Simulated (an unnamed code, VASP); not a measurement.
## One calculation of MnS, two programs

```
Mn S
1.0
     0.00000    2.60450    2.60450
     2.60450    0.00000    2.60450
     2.60450    2.60450    0.00000
Mn S
1 1
Direct
  0.00000 0.00000 0.00000
  0.50000 0.50000 0.50000
```

Alike in both runs: functional PBE; k mesh 9 × 9 × 9; occupations fermi-dirac, width 0.15 eV; collinear spin; Hubbard terms Mn d U = 6.2 eV.

|  | VASP | unnamed code |
| --- | --- | --- |
| version | VASP 6.6.1 | unnamed code |
| potentials or method | VASP PAW PBE potentials, release 64 (Mn_sv, S) | unnamed-code PAW |
| plane-wave cutoff (eV) | 680 | 420 |
| valence electrons in the cell | 21 | 21 |
| task | single point | band structure |

The unnamed code gave:

```
gap on the k mesh at the Fermi level (eV)                     : 1.18
least direct gap on the mesh (eV)                             : 3.16
pressure (GPa)                                                : 7.1
net moment per atom (μB)                                      : 2.50
size of the moment on the site where the two differ most (μB) : 4.55
```

Q: What did VASP give for the same quantities?

A: gap on the k mesh at the Fermi level (eV): 1.17; least direct gap on the mesh (eV): 3.30; pressure (GPa): 5.1; net moment per atom (μB): 2.50; size of the moment on the site where the two differ most (μB): 4.56.

Site moments also hang on the region over which each program counts them. The programs project onto different local orbitals, so the same U acts differently, and such runs can settle in different states.

Noted on the unnamed code's run: the magnetic or orbital state may not be the lowest; the k mesh misses the band edges, so the gap on the mesh is wider than the one along the path.

Time and hardware:

- unnamed code: 9 s of wall time on 1 thread of an Arm Neoverse V1, started by `dft run input.yaml --threads 1 --pin off --max-ram 2560MiB --backend cpu --events-out ev --progress --plain --runs-dir out`.

Each time is that of a single run on a shared host, so it is rough. A run may also have computed things that aren't shown. The unnamed code was a development build. These times show the scale of the cost.
